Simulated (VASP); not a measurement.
**AlN: single point with LDA**

Crystal: AlN.

```
Al N
1.0
     3.01968    0.00000    0.00000
    -1.50984    2.61512    0.00000
     0.00000    0.00000    4.80085
Al N
2 2
Direct
  0.33333 0.66667 0.00052
  0.66667 0.33333 0.50052
  0.33333 0.66667 0.38448
  0.66667 0.33333 0.88448
```

- Program: VASP 6.6.1
- Task: single point
- Functional: LDA
- Potentials or basis: VASP PAW LDA potentials, release 64 (Al, N)
- Cutoff: 520 eV
- k mesh: 12 × 12 × 6
- Occupations: gaussian, width 0.01 eV
- Spin: no spin polarisation
- Dipole correction: no
- Further INCAR settings: ALGO = Normal; EDIFF = 1e-07; NBANDS = 16

| Item | Value |
| --- | --- |
| Pressure | 19.0 GPa |
| Band gap on the k mesh | 4.91 eV (least direct gap 5.06 eV) |

Levels at points of the mesh, in eV from the valence-band top:
```tsv
k point	band 4	band 5	band 6	band 7	band 8	band 9	band 10	band 11	band 12	band 13
(0.00, 0.00, 0.00)	-1.02	-1.02	-0.33	-0.33	0.00	5.06	7.28	11.28	11.51	11.51
(0.50, 0.00, 0.00)	-4.47	-3.66	-2.35	-1.99	-0.79	5.88	5.90	8.86	10.79	11.20
(0.00, 0.00, 0.50)	-3.51	-0.69	-0.69	-0.69	-0.69	7.20	7.20	10.92	10.92	11.85
(0.50, 0.00, 0.50)	-6.11	-1.66	-1.66	-1.49	-1.49	5.48	5.48	9.61	9.61	12.78
```

It took 33 s on 1 thread of AMD EPYC 7R13 Processor (Zen 3) (shared host), peak memory 0.13 GiB.

Caveat: the cell stands under pressure. A k mesh can miss the band edges.
